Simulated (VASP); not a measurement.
Al3Pd:

```
CELL_PARAMETERS angstrom
2.63757 -3.17836 0.00000
2.63757 3.17836 0.00000
0.00000 0.00000 7.97450
ATOMIC_POSITIONS crystal
Al 0.05685 0.42654 0.76165
Al 0.94315 0.57346 0.26165
Al 0.57346 0.94315 0.76165
Al 0.42654 0.05685 0.26165
Al 0.53229 0.46771 0.00156
Al 0.46771 0.53229 0.50156
Pd 0.10567 0.89433 0.97530
Pd 0.89433 0.10567 0.47530
```

* Program: VASP 6.6.1
* Task: relaxation of cell and atoms
* Functional: PBE
* Potentials or basis: VASP PAW PBE potentials, release 64 (Al, Pd)
* Cutoff: 600 eV
* k mesh: 4 × 4 × 2
* Occupations: gaussian, width 0.1 eV
* Spin: no spin polarisation

At the start: pressure -0.1 GPa; volume 16.71 Å³/atom.

Q: How do energy, volume and symmetry change on relaxing?

A: Over 17 steps the energy falls by 11.8 meV/atom and the volume is 16.52 Å³/atom (-1.2 %); space group Cmc2_1 (No. 36, to 0.1 Å) before and after.

The path:
```tsv
step	energy change (eV)	largest force (eV/Å)	pressure (GPa)	volume (Å³)
1	0.0000	0.0943	-0.08	133.70
2	-0.0309	0.1275	0.28	133.53
3	-0.0377	0.1495	0.53	133.40
4	-0.0377	0.1529	0.56	133.39
5	-0.0439	0.0962	-0.40	134.64
6	-0.0440	0.0939	-0.47	134.74
7	-0.0481	0.1002	-0.08	134.30
8	-0.0488	0.1261	0.13	134.04
9	-0.0531	0.1177	0.10	133.97
10	-0.0651	0.1029	0.02	133.77
11	-0.0827	0.1275	-0.09	133.36
12	-0.0580	0.2251	-0.14	132.52
13	-0.0856	0.1445	-0.12	133.18
14	-0.0915	0.0699	0.02	132.25
15	-0.0923	0.0517	-0.04	132.50
16	-0.0934	0.0606	0.28	131.92
17	-0.0941	0.0363	0.15	132.14
```

Final structure:
```
CELL_PARAMETERS angstrom
2.62616 -3.26707 0.00000
2.62616 3.26707 0.00000
0.00000 0.00000 7.70074
ATOMIC_POSITIONS crystal
Al 0.04082 0.44472 0.75843
Al 0.95918 0.55528 0.25843
Al 0.55528 0.95918 0.75843
Al 0.44472 0.04082 0.25843
Al 0.50477 0.49523 0.00907
Al 0.49523 0.50477 0.50907
Pd 0.08393 0.91607 0.97424
Pd 0.91607 0.08393 0.47424
```

Caveat: the k points lie up to 0.41 Å⁻¹ apart in the final cell, too coarse for converged energies and pressures of a metal.

Cost: the PBE cell relaxation behind this (8 atoms in its input) needed 5.6 min on one MPI rank of Intel Xeon 6975P-C (Granite Rapids). The command was `mpirun -np 1 vasp_std > vasp.out`. The host was shared with other jobs, which can slow a run.
